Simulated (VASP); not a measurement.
A run of VASP 6.6.1 is set up as follows.

File INCAR:

```
ALGO = Normal ; EDIFF = 1E-7
EDIFFG = -0.01 ; ENCUT = 500
GGA = PE ; GGA_COMPAT = False
IBRION = 2 ; ISIF = 3
ISMEAR = 0 ; LASPH = True
LCHARG = False ; LREAL = False
LWAVE = False ; NELM = 120
NELMIN = 4 ; NSW = 100
PREC = Accurate ; SIGMA = 0.1
```

KPOINTS

```
k-points
0
Gamma
  10 10 10
```

Contents of POSCAR:

```
B2Se
1.0
    0.0000000000      3.1797584589      3.1797584589
    3.1797584589      0.0000000000      3.1797584589
    3.1797584589      3.1797584589      0.0000000000
B Se
4 2
Direct
    0.6250000000      0.6250000000      0.6250000000
    0.1250000000      0.6250000000      0.6250000000
    0.6250000000      0.1250000000      0.6250000000
    0.6250000000      0.6250000000      0.1250000000
    0.0000000000      0.0000000000      0.0000000000
    0.2500000000      0.2500000000      0.2500000000
```

Potentials or basis: VASP PAW PBE potentials, release 64 (B, Se).

The run is started by

```console
$ cat potpaw_PBE.64/B/POTCAR potpaw_PBE.64/Se/POTCAR > POTCAR
$ mpirun -np 1 vasp_std > vasp.out
```

(1) Predict the band gap on the k mesh.

Results:

(1) zero (bands 12 and 13 overlap by 3.06 eV).

Caveat: the relaxation stopped at its first step, so nothing moved.

The PBE cell relaxation behind this (6 atoms in its input) took 43 s of wall time on one MPI rank of Intel Xeon (Emerald Rapids). The host was shared with other jobs, which can slow a run.
